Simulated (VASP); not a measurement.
# NaZn16Si16P32 (a cell with a defect) in VASP: single point with PBEsol

Aim: the single point of NaZn16Si16P32 (a cell with a defect) with PBEsol.

All numbers are computed with VASP 6.6.1; they aren't measurements. Logs are shortened: lines on timing, memory, paths and dates and some standing lists are left out, and cuts for length are marked.

## (1) The cell of the first run

The cell holds a defect, 65 atoms: a = 10.705 Å, b = 10.705 Å, c = 10.445 Å, α = 90.00°, β = 90.00°, γ = 90.00°.

## (2) Single point, PBEsol

INCAR reads:

```
SYSTEM = NaZn16Si16P32
  PREC = Accurate
  ENCUT = 400
  EDIFF = 1E-6
  ISMEAR = -1
  SIGMA = 0.05
  LREAL = Auto
  LASPH = .TRUE.
  NELM = 120
  ALGO = Normal
  ISIF = 2
  LWAVE = .FALSE.
  LCHARG = .FALSE.
  GGA = PS
  NELECT = 422.0
  ISYM = 0
  NBANDS = 250
  GGA_COMPAT = .FALSE.
```

KPOINTS reads:

```
Automatic mesh
0
Gamma
  1 1 1
  0.25 0.25 0.25
```

POSCAR reads:

```
NaZn16Si16P32
1.0
   10.7046290000     -0.0000520000     -0.0000140000
   -0.0000520000     10.7046290000     -0.0000140000
   -0.0000130000     -0.0000130000     10.4451820000
Zn Si Na P
16 16 1 32
Direct
    0.0002670000      0.9994860000      0.0013780000
    0.9884120000      0.4867440000      0.9891790000
    0.5046390000      0.9792800000      0.0239200000
    0.5029310000      0.4957200000      0.0027910000
    0.0160620000      0.2538730000      0.2571180000
    0.9965860000      0.7477380000      0.2490190000
    0.4996240000      0.2485070000      0.2540280000
    0.5543170000      0.7390840000      0.2639040000
    0.2535380000      0.0021910000      0.7507380000
    0.2521310000      0.4942870000      0.7565340000
    0.7504300000      0.9930050000      0.7565040000
    0.7501670000      0.5000810000      0.7479520000
    0.2569080000      0.2498380000      0.5035900000
    0.2466910000      0.7679360000      0.4929990000
    0.7510110000      0.2480720000      0.4961790000
    0.7571700000      0.7430480000      0.5073660000
    0.9966430000      0.0032380000      0.5060950000
    0.0089320000      0.4994770000      0.5002210000
    0.5036570000      0.9986110000      0.5061750000
    0.2433190000      0.0018720000      0.2591510000
    0.2438070000      0.5159170000      0.2238930000
    0.7585060000      0.0040340000      0.2529870000
    0.7579510000      0.4901470000      0.2544710000
    0.2530260000      0.2460150000      0.0036080000
    0.2386390000      0.7412820000      0.9923130000
    0.7530530000      0.2447390000      0.0056760000
    0.7585200000      0.7470020000      0.9966040000
    0.0010450000      0.2477460000      0.7491100000
    0.0095160000      0.7487840000      0.7465760000
    0.5056520000      0.2318830000      0.7699600000
    0.5000150000      0.7476420000      0.7537390000
    0.5874620000      0.4174000000      0.5916530000
    0.3888100000      0.5369930000      0.4776800000
    0.1331790000      0.1229790000      0.1263710000
    0.1090030000      0.6219430000      0.1061360000
    0.6329120000      0.1216410000      0.1316670000
    0.6484770000      0.6124940000      0.1192450000
    0.1208710000      0.1254550000      0.6252940000
    0.1314910000      0.6239540000      0.6205450000
    0.6235140000      0.1209170000      0.6295800000
    0.6071240000      0.6294780000      0.6185470000
    0.3680140000      0.3758100000      0.1258780000
    0.3471430000      0.8485370000      0.1468780000
    0.8743990000      0.3653950000      0.1298500000
    0.8688360000      0.8746010000      0.1248810000
    0.3770520000      0.1137290000      0.3782420000
    0.3474890000      0.6943880000      0.2953020000
    0.8829860000      0.1234820000      0.3760930000
    0.8789170000      0.6133190000      0.3775270000
    0.1451870000      0.3957320000      0.3748390000
    0.1120480000      0.8865040000      0.3759090000
    0.6206050000      0.3844200000      0.3743510000
    0.6411440000      0.8895430000      0.3865800000
    0.1263010000      0.3610470000      0.8756680000
    0.1260880000      0.8711920000      0.8726270000
    0.6293250000      0.3629200000      0.8817710000
    0.6238930000      0.8626160000      0.8817610000
    0.3863760000      0.3562820000      0.6495790000
    0.3835520000      0.8743410000      0.6280080000
    0.8875680000      0.3740980000      0.6217260000
    0.8847080000      0.8723510000      0.6299290000
    0.3787070000      0.1135940000      0.8958730000
    0.3764250000      0.6284530000      0.8791580000
    0.8759760000      0.1295570000      0.8754550000
    0.8792220000      0.6306740000      0.8661080000
```

Potentials or basis: VASP PAW PBE potentials, release 64 (Zn, Si, Na_pv, P).

Run with:

```sh
$ cat potpaw_PBE.64/Zn/POTCAR potpaw_PBE.64/Si/POTCAR potpaw_PBE.64/Na_pv/POTCAR potpaw_PBE.64/P/POTCAR > POTCAR
$ mpirun -np 1 vasp_std > vasp.out
```

OUTCAR:

```text
SYSTEM = NaZn16Si16P32
   PREC = Accurate
   ENCUT = 400
   EDIFF = 1E-6
   ISMEAR = -1
   LREAL = Auto
   LASPH = .TRUE.
   NELM = 120
   ISIF = 2
   GGA = PS
   NELECT = 422.0
   ISYM = 0

 ion  position               nearest neighbor table
   1  0.000  0.999  0.001-  45 2.33  64 2.33  34 2.34  55 2.35
   2  0.988  0.487  0.989-  35 2.29  44 2.31  65 2.32  54 2.32
   3  0.505  0.979  0.024-  57 2.32  36 2.34  62 2.38  43 2.54
   4  0.503  0.496  0.003-  42 2.32  56 2.33  37 2.34  63 2.35
   5  0.016  0.254  0.257-  34 2.32  44 2.34  48 2.35  50 2.39
   6  0.997  0.748  0.249-  45 2.32  49 2.34  35 2.34  51 2.34
   7  0.500  0.249  0.254-  52 2.32  46 2.34  36 2.35  42 2.37
   8  0.554  0.739  0.264-  53 2.26  37 2.27  47 2.29  43 2.79
   9  0.254  0.002  0.751-  55 2.33  59 2.34  38 2.34  62 2.35
  10  0.252  0.494  0.757-  54 2.32  63 2.34  58 2.34  39 2.37
  11  0.750  0.993  0.757-  40 2.34  61 2.34  64 2.34  57 2.34
  12  0.750  0.500  0.748-  65 2.32  60 2.39  56 2.40  41 2.47  32 2.55
  13  0.257  0.250  0.504-  46 2.34  38 2.35  58 2.35  50 2.38
  14  0.247  0.768  0.493-  51 2.28  59 2.33  39 2.38  47 2.46  33 2.91
  15  0.751  0.248  0.496-  48 2.31  40 2.38  60 2.38  52 2.39  32 2.71
  16  0.757  0.743  0.507-  41 2.33  61 2.33  49 2.34  53 2.37
  17  0.997  0.003  0.506-  51 2.22  48 2.23  38 2.24  61 2.25
  18  0.009  0.499  0.500-  49 2.25  50 2.25  39 2.25  60 2.26
  19  0.504  0.999  0.506-  40 2.24  59 2.25  53 2.26  46 2.27
  20  0.243  0.002  0.259-  51 2.23  34 2.23  46 2.24  43 2.30
  21  0.244  0.516  0.224-  35 2.21  42 2.25  50 2.29  47 2.33
  22  0.759  0.004  0.253-  36 2.24  53 2.24  48 2.25  45 2.26
  23  0.758  0.490  0.254-  52 2.24  44 2.24  49 2.25  37 2.25
  24  0.253  0.246  0.004-  34 2.24  42 2.25  62 2.26  54 2.27
  25  0.239  0.741  0.992-  55 2.22  35 2.23  63 2.24  43 2.30
  26  0.753  0.245  0.006-  56 2.24  44 2.24  64 2.26  36 2.26
  27  0.759  0.747  0.997-  57 2.25  45 2.25  65 2.25  37 2.26
  28  0.001  0.248  0.749-  54 2.24  38 2.24  60 2.25  64 2.27
  29  0.010  0.749  0.747-  55 2.24  61 2.24  65 2.26  39 2.29
  30  0.506  0.232  0.770-  58 2.23  56 2.25  40 2.27  62 2.28  32 2.86
  31  0.500  0.748  0.754-  41 2.22  57 2.25  63 2.26  59 2.26
  32  0.587  0.417  0.592-  41 2.30  52 2.32  58 2.33  12 2.55  15 2.71  33 2.75  30 2.86
  33  0.389  0.537  0.478-  47 2.58  58 2.64  32 2.75  14 2.91
  34  0.133  0.123  0.126-  20 2.23  24 2.24   5 2.32   1 2.34
  35  0.109  0.622  0.106-  21 2.21  25 2.23   2 2.29   6 2.34
  36  0.633  0.122  0.132-  22 2.24  26 2.26   3 2.34   7 2.35
  37  0.648  0.612  0.119-  23 2.25  27 2.26   8 2.27   4 2.34
  38  0.121  0.125  0.625-  17 2.24  28 2.24   9 2.34  13 2.35
  39  0.131  0.624  0.621-  18 2.25  29 2.29  10 2.37  14 2.38
  40  0.624  0.121  0.630-  19 2.24  30 2.27  11 2.34  15 2.38
  41  0.607  0.629  0.619-  31 2.22  32 2.30  16 2.33  12 2.47
  42  0.368  0.376  0.126-  21 2.25  24 2.25   4 2.32   7 2.37
  43  0.347  0.849  0.147-  47 2.26  25 2.30  20 2.30   3 2.54   8 2.79
  44  0.874  0.365  0.130-  23 2.24  26 2.24   2 2.31   5 2.34
  45  0.869  0.875  0.125-  27 2.25  22 2.26   6 2.32   1 2.33
  46  0.377  0.114  0.378-  20 2.24  19 2.27   7 2.34  13 2.34
  47  0.347  0.694  0.295-  43 2.26   8 2.29  21 2.33  14 2.46  33 2.58
  48  0.883  0.123  0.376-  17 2.23  22 2.25  15 2.31   5 2.35
  49  0.879  0.613  0.378-  18 2.25  23 2.25   6 2.34  16 2.34
  50  0.145  0.396  0.375-  18 2.25  21 2.29  13 2.38   5 2.39
  51  0.112  0.887  0.376-  17 2.22  20 2.23  14 2.28   6 2.34
  52  0.621  0.384  0.374-  23 2.24   7 2.32  32 2.32  15 2.39
  53  0.641  0.890  0.387-  22 2.24  19 2.26   8 2.26  16 2.37
  54  0.126  0.361  0.876-  28 2.24  24 2.27   2 2.32  10 2.32
  55  0.126  0.871  0.873-  25 2.22  29 2.24   9 2.33   1 2.35
  56  0.629  0.363  0.882-  26 2.24  30 2.25   4 2.33  12 2.40
  57  0.624  0.863  0.882-  27 2.25  31 2.25   3 2.32  11 2.34
  58  0.386  0.356  0.650-  30 2.23  32 2.33  10 2.34  13 2.35  33 2.64
  59  0.384  0.874  0.628-  19 2.25  31 2.26  14 2.33   9 2.34
  60  0.888  0.374  0.622-  28 2.25  18 2.26  15 2.38  12 2.39
  61  0.885  0.872  0.630-  29 2.24  17 2.25  16 2.33  11 2.34
  62  0.379  0.114  0.896-  24 2.26  30 2.28   9 2.35   3 2.38
  63  0.376  0.628  0.879-  25 2.24  31 2.26  10 2.34   4 2.35
  64  0.876  0.130  0.875-  26 2.26  28 2.27   1 2.33  11 2.34
  65  0.879  0.631  0.866-  27 2.25  29 2.26  12 2.32   2 2.32

IMPORTANT INFORMATION: All symmetrisations will be switched off!
NOSYMM: (Re-)initialisation of all symmetry stuff for point group C_1.

----------------------------------------------------------------------------------------
[... 170 lines left out ...]
 ===========================================

 Found      4 irreducible k-points:

 Following reciprocal coordinates:
            Coordinates               Weight
  0.250000  0.250000  0.250000      2.000000
 -0.250000  0.250000  0.250000      2.000000
 -0.250000 -0.250000  0.250000      2.000000
  0.250000 -0.250000  0.250000      2.000000
   k-points           NKPTS =      4   k-points in BZ     NKDIM =      4   number of bands    NBANDS=    250
   number of dos      NEDOS =    301   number of ions     NIONS =     65
   total plane-waves  NPLWV = 343000
   dimension x,y,z NGX =    70 NGY =   70 NGZ =   70
   dimension x,y,z NGXF=   140 NGYF=  140 NGZF=  140
   ions per type =              16  16   1  32
   NGX,Y,Z   is equivalent  to a cutoff of  10.87, 10.87, 11.14 a.u.
   NGXF,Y,Z  is equivalent  to a cutoff of  21.74, 21.74, 22.28 a.u.
 SYSTEM =  NaZn16Si16P32
   PREC   = accura    normal or accurate (medium, high low for compatibility)
   ISTART =      0    job   : 0-new  1-cont  2-samecut
   ICHARG =      2    charge: 1-file 2-atom 10-const
   ISPIN  =      1    spin polarized calculation?
   LNONCOLLINEAR =      F non collinear calculations
   LSORBIT =      F    spin-orbit coupling
   LASPH  =      T    aspherical Exc in radial PAW
   ENCUT  =  400.0 eV  29.40 Ry    5.42 a.u.  17.46 17.46 17.03*2*pi/ulx,y,z
   NELM   =    120;   NELMIN=  2; NELMDL= -5     # of ELM steps
   EDIFF  = 0.1E-05   stopping-criterion for ELM
   LREAL  =      T    real-space projection
   EDIFFG = 0.1E-04   stopping-criterion for IOM
   NSW    =      0    number of steps for IOM
   IBRION =     -1    ionic relax: 0-MD 1-quasi-New 2-CG
   NFREE  =      0    steps in history (QN), initial steepest desc. (CG)
   ISIF   =      2    stress and relaxation
   ISYM   =      0    0-nonsym 1-usesym 2-fastsym
   POTIM  = 0.5000    time-step for ionic-motion
   TEBEG  =    0.0;   TEEND  =   0.0 temperature during run
   PSTRESS=    0.0 pullay stress
   NELECT =     422.0000    total number of electrons
   NUPDOWN=      -1.0000    fix difference up-down
   EMIN   =  10.00;   EMAX   =-10.00  energy-range for DOS
   EFERMI =   0.00;   METHOD = LEGACY
   ISMEAR =    -1;   SIGMA  =   0.05  broadening in eV -4-tet -1-fermi 0-gaus
   EFERMI_NEDOS =   21; number of points for ismear=-14 and -15
   IALGO  =     38    algorithm
   IMIX   =      4    mixing-type and parameters
     AMIX     =   0.40;   BMIX     =  1.00
     AMIX_MAG =   1.60;   BMIX_MAG =  1.00
  volume/ion in A,a.u.               =      18.41       124.26
  Fermi-wavevector in a.u.,A,eV,Ry     =   1.156536  2.185537 18.198826  1.337576
  Thomas-Fermi vector in A             =   2.293156
   LORBIT       =      0    0 simple, 1 ext, 2 COOP (PROOUT), +10 PAW based schemes
   GGA     = PS    functional components
   LHFCALC =     F    Hartree Fock is set to
   AEXX    =    0.0000 exact exchange contribution
   IVDW    =     0    specifies the selected vdW correction
   LEPSILON=     F    determine dielectric tensor
   LRPA    =     F    only Hartree local field effects (RPA)
 non-spin polarized calculation
  energy-cutoff  :      400.00
  volume of cell :     1196.90
 maximum number of plane-waves:     21745
 NGX is ok and might be reduce to    70
   NGX = 35   NGY = 35   NGZ = 35

 number of electron     421.9999952 magnetization

 Free energy of the ion-electron system (eV)
  ---------------------------------------------------
  ext. energy  EPLUGINS =         0.00000000
  ---------------------------------------------------
  free energy    TOTEN  =      -325.09617542 eV

  energy without entropy =     -325.08847202  energy(sigma->0) =     -325.09232372

 E-fermi :   5.6464     XC(G=0): -10.0614

 val. band max:        5.4332814613   @ k =  -0.2500  -0.2500   0.2500
 cond. band min:       5.8614092942   @ k =   0.2500  -0.2500   0.2500
 fundamental gap:      0.4281278329
 Fermi energy:         5.6464302488

 k-point     1 :       0.2500    0.2500    0.2500
  band No.  band energies     occupation
      1     -18.9553      2.00000
      2     -18.8891      2.00000
      3     -18.8736      2.00000
      4      -8.4704      2.00000
      5      -8.0607      2.00000
      6      -7.7890      2.00000
[... 893 lines left out ...]
    222       7.1112      0.00000
    223       7.1717      0.00000
 [bands above 223 left out]

------------------------ aborting loop because EDIFF is reached ----------------------------------------

  FORCE on cell =-STRESS in cart. coord.  units (eV):
  Direction    XX          YY          ZZ          XY          YZ          ZX
  --------------------------------------------------------------------------------------
  -------------------------------------------------------------------------------------
  Total        1.9835124     -3.2398152     -1.2082871     -4.7995366      3.1793339      5.4985673
  in kB        2.6551329     -4.3368217     -1.6174150     -6.4246672      4.2558613      7.3603908
  external PRESSURE =      -1.0997013 kB  Pullay stress =       0.0000000 kB

 VOLUME and BASIS-vectors are now :
 -----------------------------------------------------------------------------
  energy-cutoff  :      400.00
  volume of cell :     1196.90
      direct lattice vectors                 reciprocal lattice vectors
    10.704629000 -0.000052000 -0.000014000     0.093417530  0.000000454  0.000000116
    -0.000052000 10.704629000 -0.000014000     0.000000454  0.093417530  0.000000116
    -0.000013000 -0.000013000 10.445182000     0.000000125  0.000000125  0.095737920

 POSITION                                       TOTAL-FORCE (eV/Angst)
 -----------------------------------------------------------------------------------
      0.00281     10.69913      0.01438        -0.002010     -0.018293     -0.024127
     10.58055      5.21035     10.33213        -0.013530     -0.024021     -0.043400
      5.40192     10.48280      0.24983         0.018675     -0.010035     -0.029870
      5.38366      5.30647      0.02914         0.008160     -0.007440     -0.042325
      0.17192      2.71761      2.68564        -0.027719      0.014312     -0.016093
     10.66804      8.00420      2.60102        -0.031731      0.011624     -0.003652
[... 57 lines left out ...]
      9.37698      1.38680      9.14427         0.010968      0.052161      0.006446
      9.41170      6.75107      9.04663         0.011383      0.106997     -0.005840
 -----------------------------------------------------------------------------------
    total drift:                               -0.003911      0.006813      0.002584

  FREE ENERGIE OF THE ION-ELECTRON SYSTEM (eV)
  ---------------------------------------------------
  free  energy   TOTEN  =      -325.0961754198 eV

  energy  without entropy=     -325.0884720235  energy(sigma->0) =     -325.09232372
```

Run time: 42 min. Hardware: 1 thread of Intel Xeon 8259CL, shared host; peak memory 1 GiB.

What came out:

* Free energy: -325.0962 eV
* Largest force: 0.208 eV/Å

Forces in eV/Å, atoms in the order of the input:
```
Zn  -0.002 -0.018 -0.024
Zn  -0.014 -0.024 -0.043
Zn   0.019 -0.010 -0.030
Zn   0.008 -0.007 -0.042
Zn  -0.028  0.014 -0.016
Zn  -0.032  0.012 -0.004
Zn  -0.019  0.029 -0.053
Zn   0.014  0.002 -0.035
Zn   0.002  0.017  0.028
Zn  -0.020  0.033 -0.013
Zn  -0.005  0.011 -0.014
Zn  -0.005 -0.011 -0.015
Zn  -0.005 -0.015  0.010
Zn  -0.006 -0.042  0.017
Zn  -0.030  0.009  0.008
Zn   0.022  0.001 -0.030
Si  -0.023 -0.041 -0.016
Si  -0.084 -0.009  0.053
Si  -0.064 -0.018  0.030
Si  -0.064 -0.090 -0.003
Si  -0.077  0.057 -0.058
Si   0.051 -0.044 -0.005
Si  -0.041 -0.063  0.049
Si  -0.075  0.009 -0.053
Si  -0.015  0.033  0.001
Si  -0.041 -0.029 -0.015
Si  -0.035 -0.052 -0.012
Si  -0.037 -0.035  0.007
Si  -0.057 -0.060 -0.007
Si  -0.027 -0.062 -0.042
Si  -0.032 -0.055  0.026
Si  -0.038 -0.151 -0.108
Na  -0.009 -0.010 -0.002
P    0.078 -0.007  0.031
P    0.095 -0.010  0.092
P   -0.027 -0.018  0.009
P    0.036  0.096  0.001
P    0.001  0.017 -0.015
P   -0.023  0.055 -0.002
P   -0.055  0.015 -0.032
P    0.115  0.014  0.173
P    0.029 -0.037  0.047
P   -0.044 -0.045  0.110
P   -0.012  0.005  0.059
P    0.007  0.058  0.049
P    0.071  0.017  0.014
P    0.001  0.145 -0.039
P   -0.025  0.008 -0.005
P    0.045  0.033  0.014
P    0.059 -0.006 -0.018
P    0.003  0.082 -0.009
P   -0.072  0.017 -0.009
P    0.011 -0.025 -0.042
P    0.065 -0.035  0.051
P    0.085  0.027  0.018
P    0.126  0.055  0.013
P    0.028  0.023  0.017
P    0.076 -0.109 -0.076
P    0.023 -0.020 -0.063
P    0.033  0.076  0.068
P    0.010 -0.005 -0.013
P    0.001 -0.005 -0.019
P    0.006  0.036 -0.014
P    0.011  0.052  0.006
P    0.011  0.107 -0.006
```

Caveat: the cell carries a net charge on a neutralising background, which shifts energy and pressure; the cell is charged against a uniform background, so pressure and absolute levels hang on convention; the PAW data sets were made with another functional, which shifts forces and pressure a little.
